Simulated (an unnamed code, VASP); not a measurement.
## Ru: VASP beside the unnamed code

```xyz
2
Lattice="2.6897 0.0000 0.0000 -1.3448 2.3293 0.0000 0.0000 0.0000 4.2524" Properties=species:S:1:pos:R:3 pbc="T T T"
Ru   -0.1400    1.4596    1.0631
Ru    1.4848    0.8697    3.1893
```

Change from the starting cell: mode 4 frozen in at -0.140 Å and mode 5 at -0.093 Å (largest displacements).

Alike in both runs: task single point; functional PBEsol; k mesh 18 × 18 × 10; occupations gaussian, width 0.15 eV; no spin polarisation.

|  | VASP | unnamed code |
| --- | --- | --- |
| version | VASP 6.6.1 | unnamed code |
| potentials or method | VASP PAW PBE potentials, release 64 (Ru_pv) | scalar-relativistic, plane waves, PAW |
| plane-wave cutoff (eV) | 520 | 420 |
| valence electrons in the cell | 28 | 32 |

```csv
,VASP,unnamed code,unnamed code less VASP
gap on the k mesh at the Fermi level (eV),none,none,-
pressure (GPa),6.1,6.1,+0.03
"traceless stress, the component that is largest in VASP (GPa)",-6.78,-6.70,+0.082
rms of the force components (eV/Å),1.230,1.226,-0.0039
```

VASP's potentials were made for PBE, not for PBEsol, and the unnamed code warns of the same on its side. Atom by atom the forces differ by 0.004 eV/Å (rms over components). A gap of «none» marks a metal or a gap that the smearing closes. VASP's potentials hold 28 valence electrons a cell and the unnamed code's 32, so a difference there can come from the potentials and not from the codes.

Run times:

|  | VASP | unnamed code |
| --- | --- | --- |
| wall time | not given | 12 s |
| run on | 1 core | 1 thread |
| processor | Intel Xeon 6975P-C (Granite Rapids) | Intel Xeon 6975P-C (Granite Rapids) |
| launch command | `mpirun -np 1 vasp_std > vasp.out` | `dft run input.yaml --threads 1 --pin off --max-ram 2048MiB --backend cpu --events-out ev --progress --plain --runs-dir out` |

Each time is that of a single run on a host shared with other jobs, which can slow it. A run may also have computed things that aren't shown. The unnamed code was a development build. These times show the scale of the cost.
